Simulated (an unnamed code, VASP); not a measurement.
## BiO: VASP beside the unnamed code

```
Bi O
1.0
     2.02990    1.17196    3.12233
    -2.02990    1.17196    3.12233
     0.00000   -2.34392    3.12233
Bi O
1 1
Direct
  0.00727 0.00727 0.00727
  0.26773 0.26773 0.26773
```

Change from the starting cell: strain +0.0150 x Voigt [1, 1, 0, 0, 0, 0], atoms carried along.

Alike in both runs: task single point; functional PBEsol; k mesh 15 × 15 × 15; occupations gaussian, width 0.15 eV; no spin polarisation.

|  | VASP | unnamed code |
| --- | --- | --- |
| version | VASP 6.6.1 | unnamed code |
| potentials or method | VASP PAW PBE potentials, release 64 (Bi_d, O), cutoff 520 eV | scalar-relativistic, plane waves, PAW |
| valence electrons in the cell | 21 | 21 |

The unnamed code gave:

```
gap on the k mesh at the Fermi level (eV)                     : none
pressure (GPa)                                                : -5.0
traceless stress, the component that is largest in VASP (GPa) : 0.38
rms of the force components (eV/Å)                            : 0.018
```

**Question.** Estimate VASP's values.

**Answer.** gap on the k mesh at the Fermi level (eV): none; pressure (GPa): -5.0; traceless stress, the component that is largest in VASP (GPa): 0.38; rms of the force components (eV/Å): 0.017.

VASP's potentials were made for PBE, not for PBEsol. Atom by atom the forces differ by 0.001 eV/Å (rms over components). A gap of «none» marks a metal or a gap that the smearing closes. The functional is the same, so the differences come from potentials, cutoffs and numerics.

Spin-orbit coupling is off throughout.

Cost of the runs:

- unnamed code: 9 s of wall time on 1 thread (processor not recorded), started by `dft run input.yaml --threads 1 --pin off --max-ram 1228MiB --backend cpu --events-out ev --progress --plain --runs-dir out`.

Each time is that of a single run on a shared host, so it is rough. A run may also have computed things that aren't shown. The unnamed code was a development build.
